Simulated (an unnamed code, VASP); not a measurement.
## CsBr in VASP and in the unnamed code

File INCAR:

```
SYSTEM = CsBr
PREC = Accurate ; ENCUT = 500
EDIFF = 1E-6 ; ISMEAR = 0
SIGMA = 0.02 ; LREAL = .FALSE.
LASPH = .TRUE. ; NELM = 120
ALGO = Normal ; ISIF = 2
LWAVE = .FALSE. ; LCHARG = .FALSE.
GGA = PE ; NBANDS = 15
GGA_COMPAT = .FALSE.
```

File KPOINTS:

```
Automatic mesh
0
G
  6 6 6
  0 0 0
```

Contents of POSCAR:

```
CsBr
1.0
    4.5468459600      0.0000000000      0.0000000000
    0.0000000000      4.2792281200      0.0000000000
    0.0000000000      0.0000000000      4.3001438000
Cs Br
1 1
Direct
    0.0000000000      0.0000000000      0.0000000000
    0.5000000000      0.5000000000      0.5000000000
```

Input for the unnamed code:

```yaml
crystal:
  lattice:
    - [4.54684596, 0.0, 0.0]
    - [0.0, 4.27922812, 0.0]
    - [0.0, 0.0, 4.3001438]
  atoms:
    - { symbol: Cs, position: [0.0, 0.0, 0.0] }
    - { symbol: Br, position: [0.5, 0.5, 0.5] }
basis:
  ecutwfc: 420
kpoints:
  mp_grid: { grid: [6, 6, 6] }
hamiltonian:
  xc: pbe
scf:
  occupations: { method: gaussian, width: 0.02 }
output:
  forces: true
  stress: true
  eigenvalues: true
```

Alike in both runs: task single point; functional PBE; k mesh 6 × 6 × 6; occupations gaussian, width 0.02 eV; no spin polarisation.

```csv
,VASP,unnamed code
version,VASP 6.6.1,unnamed code
potentials or method,"VASP PAW PBE potentials, release 64 (Cs_sv, Br), cutoff 500 eV","scalar-relativistic, plane waves, PAW"
valence electrons in the cell,16,16
```

```csv
,VASP,unnamed code,unnamed code less VASP
gap on the k mesh at the Fermi level (eV),4.15,4.17,+0.012
least direct gap on the mesh (eV),4.18,4.19,+0.009
pressure (GPa),0.2,0.1,-0.04
"traceless stress, the component that is largest in VASP (GPa)",-0.86,-0.85,+0.002
```

The functional is the same, so the differences come from potentials, cutoffs and numerics.

Spin-orbit coupling is off throughout.
